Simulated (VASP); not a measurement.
Write the native input for VASP 6.6.1 that does the following.

```
Task                   : relaxation of cell and atoms
Functional             : PBE
Potentials or basis    : VASP PAW PBE potentials, release 64 (Sm_3, H), 4f in core
Cutoff                 : 500 eV
k mesh                 : 14 × 14 × 14
Occupations            : gaussian, width 0.1 eV
Spin                   : no spin polarisation
Dipole correction      : no
Mended                 : yes
Further INCAR settings : ALGO = Normal; EDIFF = 1e-07; IBRION = 2; EDIFFG = -0.01; NSW = 100; ISIF = 3
```

The structure of SmH3 lies in POSCAR:

```
SmH3
1.0
    3.4024950723      0.0000000000      0.0000000000
    0.0000000000      3.4024950723      0.0000000000
    0.0000000000      0.0000000000      3.4024950723
Sm H
1 3
Direct
    0.0000000000      0.0000000000      0.0000000000
    0.0000000000      0.5000000000      0.5000000000
    0.5000000000      0.0000000000      0.5000000000
    0.5000000000      0.5000000000      0.0000000000
```

The cell was built from a structure type or drawn by symmetry, and may not be a known phase.

The input as run:

INCAR

```
SYSTEM = SmH3
PREC     = Accurate       ! precision mode
ENCUT    = 500            ! plane-wave cutoff, eV
EDIFF    = 1E-7           ! SCF threshold, eV
ISMEAR   = 0              ! smearing method
SIGMA    = 0.1            ! smearing width, eV
LREAL    = .False.        ! projectors in reciprocal space
LASPH    = .True.         ! aspherical terms in the spheres
NELM     = 200            ! most SCF steps
ALGO     = Normal         ! electronic algorithm
ISIF     = 3              ! what is computed and relaxed
LWAVE    = .False.        ! write WAVECAR
LCHARG   = .False.        ! write CHGCAR
GGA      = PE             ! functional
IBRION   = 2              ! ionic algorithm
NSW      = 100            ! ionic steps
EDIFFG   = -0.01          ! ionic threshold
GGA_COMPAT= .False.      
NELMIN   = 4            
LMAXMIX  = 6              ! l up to which the mixer works
```

KPOINTS

```
regular mesh
0
Gamma
  14 14 14
  0 0 0
```

Potentials or basis: VASP PAW PBE potentials, release 64 (Sm_3, H), 4f in core.

The run is started by

```console
$ cat potpaw_PBE.64/Sm_3/POTCAR potpaw_PBE.64/H/POTCAR > POTCAR
$ mpirun -np 1 vasp_std > vasp.out
```

Results of the run:

```yaml
Pressure_after_relaxing: 0.1 GPa
Band_gap_on_the_k_mesh: zero (bands 7 and 8 overlap by 0.08 eV)
```

Caveat: the relaxation stopped at its first step, so nothing moved; spin-orbit coupling is left out, which moves the levels of the heavy elements; the 4f electrons are frozen in the core, so they carry no moment and show no levels.

It took 25 s on 1 thread of AMD EPYC 9R45 96-Core Processor (Zen 5), with other jobs on the host, peak memory 0.17 GiB.
